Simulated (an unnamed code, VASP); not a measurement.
**Two plane-wave programs on PbF2**

Contents of INCAR:

```
ALGO = Normal
EDIFF = 1E-6
ENCUT = 520
GGA = PE
ISIF = 2
ISMEAR = 0
IVDW = 12
LASPH = T
LCHARG = F
LREAL = F
LWAVE = F
NBANDS = 21
NELM = 100
PREC = Accurate
SIGMA = 0.05
```

The input KPOINTS:

```
k-points
0
Gamma
  8 8 8
```

POSCAR

```
PbF2
1.0
    0.0000000000      2.9698500000      3.0143977500
    2.9698500000      0.0000000000      3.0143977500
    2.9698500000      2.9698500000      0.0000000000
Pb F
1 2
Direct
    0.0000000000      0.0000000000      0.0000000000
    0.2500000000      0.2500000000      0.2500000000
    0.7500000000      0.7500000000      0.7500000000
```

Input for the unnamed code:

```yaml
crystal:
  lattice:
    - [0.0, 2.96985, 3.01439775]
    - [2.96985, 0.0, 3.01439775]
    - [2.96985, 2.96985, 0.0]
  atoms:
    - { symbol: Pb, position: [0.0, 0.0, 0.0] }
    - { symbol: F, position: [0.25, 0.25, 0.25] }
    - { symbol: F, position: [0.75, 0.75, 0.75] }
basis:
  ecutwfc: 420
kpoints:
  mp_grid: { grid: [8, 8, 8] }
hamiltonian:
  xc: pbe
  dispersion: d3bj
scf:
  occupations: { method: gaussian, width: 0.05 }
output:
  forces: true
  stress: true
  eigenvalues: true
```

Change from the starting cell: strain +0.000 along x and y, +0.015 along z, atoms carried along.

Alike in both runs: task single point; functional PBE; dispersion D3(BJ); k mesh 8 × 8 × 8; occupations gaussian, width 0.05 eV; no spin polarisation.

|  | VASP | unnamed code |
| --- | --- | --- |
| version | VASP 6.6.1 | unnamed code |
| potentials or method | VASP PAW PBE potentials, release 64 (Pb_d, F) | scalar-relativistic, plane waves, PAW |
| plane-wave cutoff (eV) | 520 | 420 |
| valence electrons in the cell | 28 | 28 |

```tsv
	VASP	unnamed code	unnamed code less VASP
gap on the k mesh at the Fermi level (eV)	4.39	4.39	+0.003
least direct gap on the mesh (eV)	4.54	4.54	+0.002
pressure (GPa)	-0.4	-0.2	+0.20
traceless stress, the component that is largest in VASP (GPa)	-0.53	-0.52	+0.002
```

Neither program's run includes spin-orbit coupling.

Run times:

|  | unnamed code | VASP |
| --- | --- | --- |
| wall time | 3.1 s | not given |
| run on | 1 thread | 1 core |
| processor | not recorded | Intel Xeon 6975P-C (Granite Rapids) |
| launch command | `dft run input.yaml --threads 1 --pin off --max-ram 1228MiB --backend cpu --events-out ev --progress --plain --runs-dir out` | `mpirun -np 1 vasp_std > vasp.out` |

Each run was timed once on a host shared with other jobs, which can slow it. A run may also have computed things that aren't shown. The unnamed code was a development build. These times show the scale of the cost.
